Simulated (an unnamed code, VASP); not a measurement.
This is a calculation of TePb for VASP 6.6.1.

Contents of POSCAR:

```
TePb
1.0
    0.0000000000      3.2735180337      3.2735180337
    3.2735180337      0.0000000000      3.2735180337
    3.2735180337      3.2735180337      0.0000000000
Pb Te
1 1
Direct
    0.0000000000      0.0000000000      0.0000000000
    0.5000000000      0.5000000000      0.5000000000
```

File INCAR.step1:

```
SYSTEM = TePb
ALGO     = Normal         ! electronic algorithm
EDIFF    = 1E-4           ! SCF threshold, eV
ENCUT    = 520            ! plane-wave cutoff, eV
GGA      = PE             ! functional
ISMEAR   = -1             ! smearing method
LASPH    = .True.         ! aspherical terms in the spheres
LCHARG   = .False.        ! write CHGCAR
LREAL    = .False.        ! projectors in reciprocal space
LWAVE    = .True.         ! write WAVECAR
NBANDS   = 17             ! bands
NELM     = 100            ! most SCF steps
PREC     = Accurate       ! precision mode
SIGMA    = 0.05           ! smearing width, eV
```

INCAR.step2

```
SYSTEM = TePb
ALGO     = Normal         ! electronic algorithm
EDIFF    = 1E-6           ! SCF threshold, eV
ENCUT    = 520            ! plane-wave cutoff, eV
ISIF     = 2              ! what is computed and relaxed
ISMEAR   = -1             ! smearing method
ISTART   = 1            
IVDW     = 12             ! dispersion correction
LASPH    = .True.         ! aspherical terms in the spheres
LCHARG   = .True.         ! write CHGCAR
LELF     = .True.         ! ELF
LMIXTAU  = .True.       
LREAL    = .False.        ! projectors in reciprocal space
LVHAR    = .True.       
LWAVE    = .False.        ! write WAVECAR
METAGGA  = R2SCAN         ! meta-GGA
NBANDS   = 17             ! bands
NELM     = 100            ! most SCF steps
PREC     = Accurate       ! precision mode
SIGMA    = 0.05           ! smearing width, eV
VDW_A1   = 0.49484001   
VDW_A2   = 5.73083694   
VDW_S6   = 1.0          
VDW_S8   = 0.78981345
```

File KPOINTS:

```
k-points
0
Gamma
  7 7 7
  0 0 0
```

Potentials or basis: VASP PAW PBE potentials, release 64 (Pb_d, Te).

The run is started by

```sh
$ cat potpaw_PBE.64/Pb_d/POTCAR potpaw_PBE.64/Te/POTCAR > POTCAR
$ cp INCAR.step1 INCAR
$ mpirun -np 1 vasp_std > vasp.out
$ cp INCAR.step2 INCAR
$ mpirun -np 1 vasp_std > vasp.out
```

Set up the same calculation for the unnamed code. Potentials there: unnamed-code PAW.

As run (the cutoff follows the program's own potentials):

The input input.yaml:

```yaml
crystal:
  lattice:
    - [0.0, 3.2735180337, 3.2735180337]
    - [3.2735180337, 0.0, 3.2735180337]
    - [3.2735180337, 3.2735180337, 0.0]
  atoms:
    - { symbol: Pb, position: [0.0, 0.0, 0.0] }
    - { symbol: Te, position: [0.5, 0.5, 0.5] }
hamiltonian:
  xc: r2scan
  pseudopotentials: { kind: paw }
  dispersion: d3bj
kpoints:
  mp_grid: { grid: [7, 7, 7] }
scf:
  occupations: { method: fermi_dirac, width: 0.05 }
output:
  forces: true
  stress: true
  eigenvalues: true
```

Potentials or basis: unnamed-code PAW.

Launch:

```console
$ dft run input.yaml --threads 2 --pin off --max-ram 5120MiB --backend cpu --events-out ev --progress --plain --runs-dir out
```

Both were run:

|  | VASP | unnamed code | unnamed code less VASP |
| --- | --- | --- | --- |
| pressure (GPa) | -1.0 | -1.0 | +0.01 |

VASP's potentials were made for PBE, not for r2SCAN. VASP's potentials hold 20 valence electrons a cell and the unnamed code's 30, so a difference there can come from the potentials and not from the codes.

Spin-orbit coupling is off throughout.

Run times:

- unnamed code: 2.2 s of wall time on 2 threads of an Arm Neoverse V2, started by `dft run input.yaml --threads 2 --pin off --max-ram 5120MiB --backend cpu --events-out ev --progress --plain --runs-dir out`.

Each run was timed once on a host shared with other jobs, which can slow it. A run may also have computed things that aren't shown. The unnamed code was a development build. These times show the scale of the cost.
